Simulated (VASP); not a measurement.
# Sc (Pm-3m) in VASP: notebook

The runs below take Sc through single point, with PBE.

Everything below comes from runs of VASP 6.6.1. Logs are shortened: lines on timing, memory, paths and dates and some standing lists are left out, and cuts for length are marked.

## (1) The cell of the first run

The structure is cubic, space group Pm-3m (No. 221). Conventional cell: a = 2.998 Å, b = 2.998 Å, c = 2.998 Å, α = 90.00°, β = 90.00°, γ = 90.00°. Sc (site symmetry m-3m) has 6 Sc at 3.00 Å within 3.9 Å.

## (2) Single point, PBE (volume scaled by 1.03)

INCAR reads:

```
SYSTEM = Sc
PREC = Accurate
ENCUT = 520
EDIFF = 1E-7
ISMEAR = -1
SIGMA = 0.05
LREAL = .FALSE.
LASPH = .TRUE.
NELM = 100
ALGO = Normal
ISIF = 2
LWAVE = .FALSE.
LCHARG = .FALSE.
GGA = PE
NBANDS = 12
```

KPOINTS reads:

```
regular mesh
0
G
  12 12 12
  0 0 0
```

POSCAR reads:

```
Sc
1.0
    2.9978570778      0.0000000000      0.0000000000
    0.0000000000      2.9978570778      0.0000000000
    0.0000000000      0.0000000000      2.9978570778
Sc
1
Direct
    0.0000000000      0.0000000000      0.0000000000
```

Potentials or basis: VASP PAW PBE potentials, release 64 (Sc_sv).

Started as:

```
$ cat potpaw_PBE.64/Sc_sv/POTCAR > POTCAR
$ mpirun -np 1 vasp_std > vasp.out
```

OUTCAR:

```text
SYSTEM = Sc
   PREC = Accurate
   ENCUT = 520
   EDIFF = 1E-7
   ISMEAR = -1
   LREAL = .FALSE.
   LASPH = .TRUE.
   NELM = 100
   ISIF = 2
   GGA = PE

 ion  position               nearest neighbor table
   1  0.000  0.000  0.000-

  LATTYP: Found a simple cubic cell.
 ALAT       =     2.9978570778

  Lattice vectors:

 A1 = (   2.9978570778,   0.0000000000,   0.0000000000)
 A2 = (   0.0000000000,   2.9978570778,   0.0000000000)
 A3 = (   0.0000000000,   0.0000000000,   2.9978570778)

Analysis of symmetry for initial positions (statically):
=====================================================================
 Subroutine PRICEL returns:
 Original cell was already a primitive cell.

 Routine SETGRP: Setting up the symmetry group for a
 simple cubic supercell.

 Subroutine GETGRP returns: Found 48 space group operations
[... 9 lines left out ...]

 Routine SETGRP: Setting up the symmetry group for a
 simple cubic supercell.

 Subroutine GETGRP returns: Found 48 space group operations
[... 11 lines left out ...]
                                     Primitive cell

  volume of cell :      26.9422

  direct lattice vectors                    reciprocal lattice vectors
     2.997857078  0.000000000  0.000000000     0.333571606  0.000000000  0.000000000
     0.000000000  2.997857078  0.000000000     0.000000000  0.333571606  0.000000000
     0.000000000  0.000000000  2.997857078     0.000000000  0.000000000  0.333571606

  length of vectors
     2.997857078  2.997857078  2.997857078     0.333571606  0.333571606  0.333571606

  position of ions in fractional coordinates (direct lattice)
     0.000000000  0.000000000  0.000000000

  ion indices of the primitive-cell ions
   primitive index   ion index
                 1           1

----------------------------------------------------------------------------------------

 KPOINTS: regular mesh

Automatic generation of k-mesh.
 Grid dimensions read from file:
 generate k-points for:   12   12   12

 Generating k-lattice:

  Cartesian coordinates                     Fractional coordinates (reciprocal lattice)
     0.027797634  0.000000000  0.000000000     0.083333333  0.000000000  0.000000000
     0.000000000  0.027797634  0.000000000     0.000000000  0.083333333  0.000000000
     0.000000000  0.000000000  0.027797634     0.000000000  0.000000000  0.083333333

  Length of vectors
     0.027797634  0.027797634  0.027797634

[... 57 lines left out ...]
   IBRION =     -1    ionic relax: 0-MD 1-quasi-New 2-CG
   NFREE  =      0    steps in history (QN), initial steepest desc. (CG)
   ISIF   =      2    stress and relaxation
   ISYM   =      2    0-nonsym 1-usesym 2-fastsym
   POTIM  = 0.5000    time-step for ionic-motion
   TEBEG  =    0.0;   TEEND  =   0.0 temperature during run
   PSTRESS=    0.0 pullay stress
   NELECT =      11.0000    total number of electrons
   NUPDOWN=      -1.0000    fix difference up-down
   EMIN   =  10.00;   EMAX   =-10.00  energy-range for DOS
   EFERMI =   0.00;   METHOD = LEGACY
   ISMEAR =    -1;   SIGMA  =   0.05  broadening in eV -4-tet -1-fermi 0-gaus
   EFERMI_NEDOS =   21; number of points for ismear=-14 and -15
   IALGO  =     38    algorithm
   IMIX   =      4    mixing-type and parameters
     AMIX     =   0.40;   BMIX     =  1.00
     AMIX_MAG =   1.60;   BMIX_MAG =  1.00
  volume/ion in A,a.u.               =      26.94       181.81
  Fermi-wavevector in a.u.,A,eV,Ry     =   1.214492  2.295058 20.068482  1.474992
  Thomas-Fermi vector in A             =   2.349910
   LORBIT       =      0    0 simple, 1 ext, 2 COOP (PROOUT), +10 PAW based schemes
   GGA     = PE    functional components
   LHFCALC =     F    Hartree Fock is set to
   AEXX    =    0.0000 exact exchange contribution
   IVDW    =     0    specifies the selected vdW correction
   LEPSILON=     F    determine dielectric tensor
   LRPA    =     F    only Hartree local field effects (RPA)
 non-spin polarized calculation
  energy-cutoff  :      520.00
  volume of cell :       26.94
 maximum number of plane-waves:       743
 NGX is ok and might be reduce to    24
   NGX = 11   NGY = 11   NGZ = 11

 number of electron      11.0000003 magnetization

 Free energy of the ion-electron system (eV)
  ---------------------------------------------------
  ext. energy  EPLUGINS =         0.00000000
  ---------------------------------------------------
  free energy    TOTEN  =        -5.49188110 eV

  energy without entropy =       -5.46527485  energy(sigma->0) =       -5.47857797

 E-fermi :   3.2889     XC(G=0):  -9.4640

 val. band max:        3.2824909031   @ k =   0.5000   0.3333   0.0833
 cond. band min:       3.2897979370   @ k =   0.3333   0.1667   0.0000
 fundamental gap:      0.0073070339
 Fermi energy:         3.2889079094

 k-point     1 :       0.0000    0.0000    0.0000
  band No.  band energies     occupation
      1     -46.4706      2.00000
      2     -24.8655      2.00000
      3     -24.8655      2.00000
      4     -24.8655      2.00000
      5      -1.6599      2.00000
      6       2.8216      1.99983
      7       2.8216      1.99983
      8       6.9040      0.00000
      9       6.9040      0.00000
     10       6.9040      0.00000
     11      15.1890      0.00000
     12      15.1890      0.00000
[... 331 lines left out ...]
 k-point    24 :       0.4167    0.3333    0.0000
  band No.  band energies     occupation
      1     -46.3789      2.00000
      2     -25.2545      2.00000
      3     -25.1631      2.00000
      4     -24.7984      2.00000
      5       1.8198      2.00000
      6       3.1128      1.94258
      7       5.1041      0.00000
      8       5.7589      0.00000
      9       5.9246      0.00000
     10       6.0385      0.00000
     11       9.1326      0.00000
     12      12.9589      0.00000

 [... further k-points ...]

------------------------ aborting loop because EDIFF is reached ----------------------------------------

  FORCE on cell =-STRESS in cart. coord.  units (eV):
  Direction    XX          YY          ZZ          XY          YZ          ZX
  --------------------------------------------------------------------------------------
  -------------------------------------------------------------------------------------
  Total       -0.1590293     -0.1590293     -0.1590293     -0.0000000      0.0000000      0.0000000
  in kB       -9.4570317     -9.4570317     -9.4570317     -0.0000000      0.0000000      0.0000000
  external PRESSURE =      -9.4570317 kB  Pullay stress =       0.0000000 kB

 VOLUME and BASIS-vectors are now :
 -----------------------------------------------------------------------------
  energy-cutoff  :      520.00
  volume of cell :       26.94
      direct lattice vectors                 reciprocal lattice vectors
     2.997857078  0.000000000  0.000000000     0.333571606  0.000000000  0.000000000
     0.000000000  2.997857078  0.000000000     0.000000000  0.333571606  0.000000000
     0.000000000  0.000000000  2.997857078     0.000000000  0.000000000  0.333571606

 POSITION                                       TOTAL-FORCE (eV/Angst)
 -----------------------------------------------------------------------------------
      0.00000      0.00000      0.00000         0.000000      0.000000      0.000000
 -----------------------------------------------------------------------------------
    total drift:                                0.000000      0.000000      0.000000

  FREE ENERGIE OF THE ION-ELECTRON SYSTEM (eV)
  ---------------------------------------------------
  free  energy   TOTEN  =        -5.4918810961 eV

  energy  without entropy=       -5.4652748512  energy(sigma->0) =       -5.47857797
```

OSZICAR:

```text
N       E                     dE             d eps       ncg     rms          rms(c)
DAV:   1     0.764325405215E+02    0.76433E+02   -0.49616E+03  2016   0.863E+02
DAV:   2    -0.456753039570E+01   -0.81000E+02   -0.79177E+02  2016   0.285E+02
DAV:   3    -0.613935945635E+01   -0.15718E+01   -0.15238E+01  2632   0.519E+01
DAV:   4    -0.617039704409E+01   -0.31038E-01   -0.30985E-01  2444   0.602E+00
DAV:   5    -0.617097232572E+01   -0.57528E-03   -0.57526E-03  2752   0.810E-01    0.490E+00
DAV:   6    -0.555197603703E+01    0.61900E+00   -0.98945E-01  3028   0.137E+01    0.122E+00
DAV:   7    -0.549663782727E+01    0.55338E-01   -0.11158E-01  3136   0.389E+00    0.509E-01
DAV:   8    -0.549196952352E+01    0.46683E-02   -0.11446E-02  2164   0.144E+00    0.118E-01
DAV:   9    -0.549186880301E+01    0.10072E-03   -0.86739E-04  3048   0.431E-01    0.370E-02
DAV:  10    -0.549188123837E+01   -0.12435E-04   -0.88438E-05  3140   0.116E-01    0.578E-03
DAV:  11    -0.549188072609E+01    0.51228E-06   -0.27945E-06  3100   0.227E-02    0.172E-03
DAV:  12    -0.549188103832E+01   -0.31223E-06   -0.80363E-08  1776   0.270E-03    0.337E-04
DAV:  13    -0.549188109613E+01   -0.57804E-07   -0.16209E-08  1148   0.128E-03
   1 F= -.54918811E+01 E0= -.54785780E+01  d E =-.266062E-01
```

It took 10 s on 1 thread of Intel Xeon 6975P-C, shared host; peak memory 0.15 GiB.

What came out:

```
Free energy : -5.4919 eV
Pressure    : -0.9 GPa
```

Levels at points of the mesh, in eV from the Fermi level:
| k point | band 2 | band 3 | band 4 | band 5 | band 6 | band 7 | band 8 | band 9 |
| --- | --- | --- | --- | --- | --- | --- | --- | --- |
| (0.00, 0.00, 0.00) | -28.15 | -28.15 | -28.15 | -4.95 | -0.47 | -0.47 | 3.62 | 3.62 |
| (0.50, 0.00, 0.00) | -28.62 | -28.11 | -28.11 | -1.68 | -0.55 | 0.11 | 2.15 | 2.15 |
| (0.50, 0.50, 0.00) | -28.56 | -28.56 | -28.07 | -1.63 | 0.19 | 2.48 | 2.48 | 3.49 |
| (0.50, 0.50, 0.50) | -28.50 | -28.50 | -28.50 | -0.42 | -0.42 | -0.42 | 4.54 | 4.54 |

## (3) Single point, PBE (volume scaled by 1.06)

INCAR reads:

```
PREC = Accurate
ENCUT = 520
EDIFF = 1E-7
ISMEAR = -1
SIGMA = 0.05
LREAL = F
LASPH = T
NELM = 100
ALGO = Normal
ISIF = 2
LWAVE = F
LCHARG = F
GGA = PE
NBANDS = 12
```

KPOINTS reads:

```
regular mesh
0
Gamma
  12 12 12
```

POSCAR reads:

```
Sc
1.0
    3.0266843951      0.0000000000      0.0000000000
    0.0000000000      3.0266843951      0.0000000000
    0.0000000000      0.0000000000      3.0266843951
Sc
1
Direct
    0.0000000000      0.0000000000      0.0000000000
```

Potentials or basis: VASP PAW PBE potentials, release 64 (Sc_sv).

Started as:

```
$ cat potpaw_PBE.64/Sc_sv/POTCAR > POTCAR
$ mpirun -np 1 vasp_std > vasp.out
```

OUTCAR:

```text
PREC = Accurate
   ENCUT = 520
   EDIFF = 1E-7
   ISMEAR = -1
   LREAL = F
   LASPH = T
   NELM = 100
   ISIF = 2
   GGA = PE

 ion  position               nearest neighbor table
   1  0.000  0.000  0.000-

  LATTYP: Found a simple cubic cell.
 ALAT       =     3.0266843951

  Lattice vectors:

 A1 = (   3.0266843951,   0.0000000000,   0.0000000000)
 A2 = (   0.0000000000,   3.0266843951,   0.0000000000)
 A3 = (   0.0000000000,   0.0000000000,   3.0266843951)

Analysis of symmetry for initial positions (statically):
=====================================================================
 Subroutine PRICEL returns:
 Original cell was already a primitive cell.

 Routine SETGRP: Setting up the symmetry group for a
 simple cubic supercell.

 Subroutine GETGRP returns: Found 48 space group operations
[... 9 lines left out ...]

 Routine SETGRP: Setting up the symmetry group for a
 simple cubic supercell.

 Subroutine GETGRP returns: Found 48 space group operations
[... 11 lines left out ...]
                                     Primitive cell

  volume of cell :      27.7269

  direct lattice vectors                    reciprocal lattice vectors
     3.026684395  0.000000000  0.000000000     0.330394541  0.000000000  0.000000000
     0.000000000  3.026684395  0.000000000     0.000000000  0.330394541  0.000000000
     0.000000000  0.000000000  3.026684395     0.000000000  0.000000000  0.330394541

  length of vectors
     3.026684395  3.026684395  3.026684395     0.330394541  0.330394541  0.330394541

  position of ions in fractional coordinates (direct lattice)
     0.000000000  0.000000000  0.000000000

  ion indices of the primitive-cell ions
   primitive index   ion index
                 1           1

----------------------------------------------------------------------------------------

 KPOINTS: regular mesh

Automatic generation of k-mesh.
 Grid dimensions read from file:
 generate k-points for:   12   12   12

[... 87 lines left out ...]
   LORBIT       =      0    0 simple, 1 ext, 2 COOP (PROOUT), +10 PAW based schemes
   GGA     = PE    functional components
   LHFCALC =     F    Hartree Fock is set to
   AEXX    =    0.0000 exact exchange contribution
   IVDW    =     0    specifies the selected vdW correction
   LEPSILON=     F    determine dielectric tensor
   LRPA    =     F    only Hartree local field effects (RPA)
 non-spin polarized calculation
  energy-cutoff  :      520.00
  volume of cell :       27.73
 maximum number of plane-waves:       768
 NGX is ok and might be reduce to    24
   NGX = 11   NGY = 11   NGZ = 11

 number of electron      11.0000007 magnetization

 Free energy of the ion-electron system (eV)
  ---------------------------------------------------
  ext. energy  EPLUGINS =         0.00000000
  ---------------------------------------------------
  free energy    TOTEN  =        -5.48532916 eV

  energy without entropy =       -5.45873281  energy(sigma->0) =       -5.47203098

 E-fermi :   3.1262     XC(G=0):  -9.3547

 val. band max:        3.1259865978   @ k =   0.4167   0.4167   0.0000
 cond. band min:       3.1296996694   @ k =   0.3333   0.1667   0.0000
 fundamental gap:      0.0037130716
 Fermi energy:         3.1261833402

 k-point     1 :       0.0000    0.0000    0.0000
  band No.  band energies     occupation
      1     -46.6877      2.00000
      2     -25.1002      2.00000
      3     -25.1002      2.00000
      4     -25.1002      2.00000
      5      -1.7635      2.00000
      6       2.6857      1.99970
      7       2.6857      1.99970
      8       6.6276      0.00000
      9       6.6276      0.00000
     10       6.6276      0.00000
     11      14.7789      0.00000
     12      14.7789      0.00000
[... 331 lines left out ...]
 k-point    24 :       0.4167    0.3333    0.0000
  band No.  band energies     occupation
      1     -46.6059      2.00000
      2     -25.4561      2.00000
      3     -25.3726      2.00000
      4     -25.0391      2.00000
      5       1.7069      2.00000
      6       2.9396      1.95321
      7       4.8711      0.00000
      8       5.5278      0.00000
      9       5.6687      0.00000
     10       5.7963      0.00000
     11       8.7925      0.00000
     12      12.5500      0.00000

 [... further k-points ...]

------------------------ aborting loop because EDIFF is reached ----------------------------------------

  FORCE on cell =-STRESS in cart. coord.  units (eV):
  Direction    XX          YY          ZZ          XY          YZ          ZX
  --------------------------------------------------------------------------------------
  -------------------------------------------------------------------------------------
  Total       -0.3159628     -0.3159628     -0.3159628      0.0000000     -0.0000000     -0.0000000
  in kB      -18.2576630    -18.2576630    -18.2576630      0.0000000     -0.0000000     -0.0000000
  external PRESSURE =     -18.2576630 kB  Pullay stress =       0.0000000 kB

 VOLUME and BASIS-vectors are now :
 -----------------------------------------------------------------------------
  energy-cutoff  :      520.00
  volume of cell :       27.73
      direct lattice vectors                 reciprocal lattice vectors
     3.026684395  0.000000000  0.000000000     0.330394541  0.000000000  0.000000000
     0.000000000  3.026684395  0.000000000     0.000000000  0.330394541  0.000000000
     0.000000000  0.000000000  3.026684395     0.000000000  0.000000000  0.330394541

 POSITION                                       TOTAL-FORCE (eV/Angst)
 -----------------------------------------------------------------------------------
      0.00000      0.00000      0.00000         0.000000      0.000000      0.000000
 -----------------------------------------------------------------------------------
    total drift:                                0.000000      0.000000      0.000000

  FREE ENERGIE OF THE ION-ELECTRON SYSTEM (eV)
  ---------------------------------------------------
  free  energy   TOTEN  =        -5.4853291560 eV

  energy  without entropy=       -5.4587328134  energy(sigma->0) =       -5.47203098
```

Run time: 11 s. Hardware: 1 thread of Intel Xeon 6975P-C, shared host; peak memory 0.15 GiB.

What came out:

```yaml
Free_energy: -5.4853 eV
Pressure: -1.8 GPa
```
